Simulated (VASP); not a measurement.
Runs of VASP 6.6.1 on SiC. The structure is that of space group F-43m (No. 216), or close to it. The cells are those of the table. 

```tsv
task	cell	k mesh	gap on the mesh (eV)	pressure (GPa)
single point	a = 2.982 Å, angles 60.0°, 2 atoms	16 × 16 × 16	1.26	29.8
single point	a = 2.639 Å, angles 60.0°, 2 atoms	16 × 16 × 16	0.78	(b)
single point	a = 2.783 Å, angles 60.0°, 2 atoms	16 × 16 × 16	1.01	124.8
single point	a = 2.870 Å, angles 60.0°, 2 atoms	16 × 16 × 16	1.13	(a)
single point	a = 2.783 Å, angles 60.0°, 2 atoms	12 × 12 × 12	1.01	124.8
relaxation of cell and atoms	relaxed to 125 GPa from a = 2.795 Å, angles 60.0°, 2 atoms	12 × 12 × 12	1.01	125.0
relaxation of cell and atoms	relaxed to 250 GPa from a = 2.639 Å, angles 60.0°, 2 atoms	16 × 16 × 16	0.78	250.0
```

Alike in all rows: level PBE; potentials or basis VASP PAW PBE potentials, release 64 (Si, C); no spin polarisation; cutoff (eV) 600; smearing gaussian 0.02 eV.

Fill in the values left out.

(a) 74.7; (b) 249.9.

Caveats: the cell stands under pressure (at least some runs); semilocal functionals underestimate gaps, and a narrow one can read as zero (at least some runs); the cell is relaxed towards a set pressure, so the run minimises the enthalpy, not the energy (at least some runs).

A k mesh can miss the band edges.

Wall times with 2 atoms in the input: PBE single point (5 runs), 4.6 to 8.3 s each; PBE cell relaxation (2 runs), 11 to 12 s each. They ran on one MPI rank of Intel Xeon 8481C. Launch command: `mpirun -np 1 vasp_std > vasp.out`. Each time covers all that its run computed. The hosts were shared, so the times are rough.
